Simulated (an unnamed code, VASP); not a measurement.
# ZrSn3O8: VASP beside the unnamed code

The input INCAR:

```
  ALGO = Normal
  EDIFF = 1E-6
  ENCUT = 520
  GGA = PE
  ISIF = 2
  ISMEAR = -1
  LASPH = True
  LCHARG = False
  LREAL = False
  LWAVE = False
  NBANDS = 63
  NELM = 80
  PREC = Accurate
  SIGMA = 0.02
```

File KPOINTS:

```
k-points
0
Gamma
  8 4 6
```

File POSCAR:

```
ZrSn3O8
1.0
    3.5160841204      0.0000000000      0.0000000000
    0.0000000000      7.2359358107      0.0000000000
    0.0000000000      0.0000000000      5.3949402792
Zr Sn O
1 3 8
Direct
    0.5000000000      0.0000000000      0.5032473224
    0.0000000000      0.7511811372      0.0059805870
    0.5000000000      0.5000000000      0.4890558508
    0.0000000000      0.2488188628      0.0059805870
    0.5000000000      0.7475027508      0.3193830618
    0.0000000000      0.0000000000      0.1855729066
    0.0000000000      0.0000000000      0.6833097450
    0.5000000000      0.7570818901      0.8206092659
    0.5000000000      0.2524972492      0.3193830618
    0.0000000000      0.5000000000      0.1729769125
    0.0000000000      0.5000000000      0.6738914330
    0.5000000000      0.2429181099      0.8206092659
```

Input for the unnamed code:

```yaml
crystal:
  lattice:
    - [3.5160841204, 0.0, 0.0]
    - [0.0, 7.2359358107, 0.0]
    - [0.0, 0.0, 5.3949402792]
  atoms:
    - { symbol: Zr, position: [0.5, 0.0, 0.5032473224] }
    - { symbol: Sn, position: [0.0, 0.7511811372, 0.005980587] }
    - { symbol: O, position: [0.5, 0.7475027508, 0.3193830618] }
    - { symbol: O, position: [0.0, 0.0, 0.1855729066] }
    - { symbol: O, position: [0.0, 0.0, 0.683309745] }
    - { symbol: O, position: [0.5, 0.7570818901, 0.8206092659] }
    - { symbol: Sn, position: [0.5, 0.5, 0.4890558508] }
    - { symbol: Sn, position: [0.0, 0.2488188628, 0.005980587] }
    - { symbol: O, position: [0.5, 0.2524972492, 0.3193830618] }
    - { symbol: O, position: [0.0, 0.5, 0.1729769125] }
    - { symbol: O, position: [0.0, 0.5, 0.673891433] }
    - { symbol: O, position: [0.5, 0.2429181099, 0.8206092659] }
kpoints:
  mp_grid: { grid: [8, 4, 6] }
  band_path:
    path:
      - [[0.0, 0.0, 0.0], [0.5, 2.444297581677e-18, -1.870375495846e-33], [0.5, 0.5, -1.606792312785e-33], [-1.792830632726e-35, 0.5, 2.635831830614e-34], [0.0, 0.0, 0.0], [1.386647949884e-50, 5.238125256062e-51, 0.5], [0.5, 2.444297581677e-18, 0.5], [0.5, 0.5, 0.5], [-3.577868064128e-35, 0.5, 0.5], [1.386647949884e-50, 5.238125256062e-51, 0.5]]
      - [[0.5, 2.444297581677e-18, -1.870375495846e-33], [0.5, 2.444297581677e-18, 0.5]]
      - [[-1.792830632726e-35, 0.5, 2.635831830614e-34], [-3.577868064128e-35, 0.5, 0.5]]
      - [[0.5, 0.5, -1.606792312785e-33], [0.5, 0.5, 0.5]]
    npoints: 10
hamiltonian:
  xc: pbe
scf:
  occupations: { method: fermi_dirac, width: 0.02 }
  n_extra_bands: 7
output:
  forces: true
  stress: true
  eigenvalues: true
```

Alike in both runs: task single point; functional PBE; k mesh 8 × 4 × 6; occupations fermi-dirac, width 0.02 eV; no spin polarisation.

|  | VASP | unnamed code |
| --- | --- | --- |
| version | VASP 6.6.1 | unnamed code |
| potentials or method | VASP PAW PBE potentials, release 64 (Zr_sv, Sn_d, O) | plane waves, PAW |
| plane-wave cutoff (eV) | 520 | 420 |
| valence electrons in the cell | 102 | 102 |

|  | VASP | unnamed code | unnamed code less VASP |
| --- | --- | --- | --- |
| gap on the k mesh at the Fermi level (eV) | 1.81 | 1.82 | +0.011 |
| pressure (GPa) | 7.6 | 7.1 | -0.51 |
| rms of the force components (eV/Å) | 0.137 | 0.118 | -0.0194 |

With one functional, cell and mesh, what is left measures potentials, basis and numerics.

Cost of the runs:

|  | VASP | unnamed code |
| --- | --- | --- |
| wall time | not given | 12 s |
| run on | 1 core | 2 threads |
| processor | Intel Xeon 8259CL | AMD EPYC 7R13 (Zen 3) |
| GPUs | none | 1 NVIDIA H100 GPU |
| launch command | `mpirun -np 1 vasp_std > vasp.out` | not recorded |

Each time is that of a single run on a host shared with other jobs, which can slow it. A run may also have computed things that aren't shown. The unnamed code was a development build.
